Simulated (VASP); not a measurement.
## ZnSiP2: relaxation of cell and atoms with LDA

Crystal: ZnSiP2.

```
Zn Si P
1.0
    -2.70891    2.70891    5.26882
     2.70891   -2.70891    5.26882
     2.70891    2.70891   -5.26882
Zn Si P
2 2 4
Direct
  0.00000 0.00000 0.00000
  0.75000 0.25000 0.50000
  0.50000 0.50000 0.00000
  0.25000 0.75000 0.50000
  0.37500 0.39225 0.51725
  0.87500 0.85775 0.48275
  0.60775 0.12500 0.98275
  0.14225 0.62500 0.01725
```

```json
{"Program": "VASP 6.6.1", "Task": "relaxation of cell and atoms", "Functional": "LDA", "Potentials or basis": "VASP PAW LDA potentials, release 64 (Zn, Si, P)", "Cutoff": "500 eV", "k mesh": "8 × 8 × 8", "Occupations": "gaussian, width 0.02 eV", "Spin": "no spin polarisation", "Dipole correction": "no", "Further INCAR settings": "ALGO = Normal; EDIFF = 1e-07; IBRION = 2; EDIFFG = -0.005; NSW = 70; ISIF = 3"}
```

```json
{"Relaxed volume": "18.30 Å³/atom", "Relaxed cell": "a = 6.407 Å, b = 6.407 Å, c = 6.407 Å, α = 131.04°, β = 131.04°, γ = 71.75°", "Space group after relaxing (to 0.1 Å)": "I-42d (No. 122)", "Energy gained by relaxing": "16.8 meV/atom", "Ionic steps": "7", "Pressure after relaxing": "0.0 GPa", "Band gap on the k mesh": "1.12 eV"}
```

Step by step:
| step | energy change (eV) | largest force (eV/Å) | pressure (GPa) | volume (Å³) |
| --- | --- | --- | --- | --- |
| 1 | 0.0000 | 0.1326 | -4.70 | 154.66 |
| 2 | -0.0895 | 0.2482 | 3.08 | 142.31 |
| 3 | -0.1273 | 0.2065 | 0.05 | 146.47 |
| 4 | -0.1330 | 0.0872 | 0.03 | 146.38 |
| 5 | -0.1342 | 0.0036 | 0.01 | 146.31 |
| 6 | -0.1343 | 0.0021 | 0.00 | 146.35 |
| 7 | -0.1344 | 0.0007 | -0.02 | 146.38 |

Final structure:
```
Zn Si P
1.0
    -2.65501    2.65501    5.19137
     2.65501   -2.65501    5.19137
     2.65501    2.65501   -5.19137
Zn Si P
2 2 4
Direct
  0.00000 0.00000 0.00000
  0.75000 0.25000 0.50000
  0.50000 0.50000 0.00000
  0.25000 0.75000 0.50000
  0.37500 0.38838 0.51338
  0.87500 0.86162 0.48662
  0.61162 0.12500 0.98662
  0.13838 0.62500 0.01338
```

Levels at points of the mesh, in eV from the valence-band top:
```tsv
k point	band 23	band 24	band 25	band 26	band 27	band 28	band 29	band 30
(0.00, 0.00, 0.00)	-2.51	-0.11	-0.11	0.00	1.12	1.74	2.72	3.25
(0.50, 0.00, 0.00)	-2.31	-1.87	-1.58	-0.87	2.69	2.79	2.97	4.12
(0.50, 0.50, 0.00)	-1.09	-1.09	-0.60	-0.60	1.95	1.95	3.09	3.09
(0.50, 0.50, 0.50)	-1.95	-1.95	-1.23	-1.23	1.31	1.31	1.54	1.54
```

Run time: 22 min on 1 thread of Oxide Virtual Turin-like Processor (shared host), peak memory 0.39 GiB.

A k mesh can miss the band edges.
